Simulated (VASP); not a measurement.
Wanted: the native input for a VASP 6.6.1 run.

| Item | Value |
| --- | --- |
| Task | relaxation of cell and atoms |
| Functional | LDA |
| Potentials or basis | VASP PAW LDA potentials, release 64 (Ru_pv) |
| Cutoff | 600 eV |
| k mesh | 14 × 14 × 8 |
| Occupations | fermi-dirac, width 0.1 eV |
| Spin | no spin polarisation |
| Dipole correction | no |
| Further INCAR settings | ALGO = Normal; EDIFF = 1e-06; IBRION = 2; EDIFFG = -0.01; NSW = 80; ISIF = 3 |

The structure of Ru lies in POSCAR:

```
Ru
1.0
    2.7058000000      0.0000000000      0.0000000000
   -1.3529000000      2.3432920000      0.0000000000
    0.0000000000      0.0000000000      4.2819000000
Ru
2
Direct
    0.3333333333      0.6666666667      0.2500000000
    0.6666666667      0.3333333333      0.7500000000
```

These files were run (other wordings do the same):

INCAR

```
  PREC = Accurate
  ENCUT = 600
  EDIFF = 1E-6
  ISMEAR = -1
  SIGMA = 0.1
  LREAL = False
  LASPH = True
  NELM = 60
  ALGO = Normal
  ISIF = 3
  LWAVE = False
  LCHARG = False
  IBRION = 2
  NSW = 80
  EDIFFG = -0.01
```

KPOINTS

```
regular mesh
0
Gamma
  14 14 8
```

Potentials or basis: VASP PAW LDA potentials, release 64 (Ru_pv).

Run with:

```console
$ cat potpaw_LDA.64/Ru_pv/POTCAR > POTCAR
$ mpirun -np 1 vasp_std > vasp.out
```

Results of the run:

* Relaxed volume: 13.13 Å³/atom
* Relaxed cell: a = 2.678 Å, b = 2.678 Å, c = 4.228 Å, α = 90.00°, β = 90.00°, γ = 120.00°
* Space group after relaxing (to 0.1 Å): P6_3/mmc (No. 194)
* Energy gained by relaxing: 16.2 meV/atom
* Ionic steps: 12
* Pressure after relaxing: 0.1 GPa
* Band gap on the k mesh: zero (bands 14 and 15 overlap by 3.33 eV)

Run time: 5.9 min on 1 thread of Intel(R) Xeon(R) Platinum 8259CL CPU @ 2.50GHz (Skylake/Cascade Lake), with other jobs on the host, peak memory 0.19 GiB.
